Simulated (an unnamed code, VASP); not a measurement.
**One calculation of HgTe, two programs**

The input INCAR:

```
SYSTEM = HgTe
ALGO = Normal
EDIFF = 1E-7
ENCUT = 520
GGA = PE
ISIF = 2
ISMEAR = 0
LASPH = .True.
LCHARG = .False.
LREAL = .False.
LWAVE = .False.
NBANDS = 16
NELM = 80
PREC = Accurate
SIGMA = 0.15
```

The input KPOINTS:

```
k-points
0
Gamma
  14 14 14
  0 0 0
```

POSCAR

```
HgTe
1.0
    0.0000000000      3.4048218750      3.4048218750
    3.2235000000      0.1813218750      3.2235000000
    3.2235000000      3.2235000000      0.1813218750
Hg Te
1 1
Direct
    0.0000000000      0.0000000000      0.0000000000
    0.7500000000      0.7500000000      0.7500000000
```

Input for the unnamed code:

```yaml
crystal:
  lattice:
    - [0.0, 3.404821875, 3.404821875]
    - [3.2235, 0.181321875, 3.2235]
    - [3.2235, 3.2235, 0.181321875]
  atoms:
    - { symbol: Hg, position: [0.0, 0.0, 0.0] }
    - { symbol: Te, position: [0.75, 0.75, 0.75] }
basis:
  ecutwfc: 420
kpoints:
  mp_grid: { grid: [14, 14, 14] }
hamiltonian:
  xc: pbe
scf:
  occupations: { method: gaussian, width: 0.15 }
output:
  forces: true
  stress: true
  eigenvalues: true
```

Change from the starting cell: strain +0.1125 x Voigt [0, 0, 0, 1, 0, 0], atoms carried along.

Alike in both runs: task single point; functional PBE; k mesh 14 × 14 × 14; occupations gaussian, width 0.15 eV; no spin polarisation.

```csv
,VASP,unnamed code
version,VASP 6.6.1,unnamed code
potentials or method,"VASP PAW PBE potentials, release 64 (Hg, Te), cutoff 520 eV","scalar-relativistic, plane waves, PAW"
valence electrons in the cell,18,36
```

```tsv
	VASP	unnamed code	unnamed code less VASP
pressure (GPa)	5.2	5.1	-0.10
traceless stress, the component that is largest in VASP (GPa)	-5.15	-5.10	+0.057
rms of the force components (eV/Å)	0.472	0.463	-0.0088
```

Atom by atom the forces differ by 0.009 eV/Å (rms over components). The functional is the same, so the differences come from potentials, cutoffs and numerics. VASP's potentials hold 18 valence electrons a cell and the unnamed code's 36, so a difference there can come from the potentials and not from the codes.

Spin-orbit coupling is off throughout.

Cost of the runs:

- unnamed code: 59 s of wall time on 1 thread of an Arm Neoverse V1, started by `dft run input.yaml --threads 1 --pin off --max-ram 2560MiB --backend cpu --events-out ev --progress --plain --runs-dir out`.

Each time is that of a single run on a shared host, so it is rough. A time includes anything else that the run computed. The unnamed code was a development build.
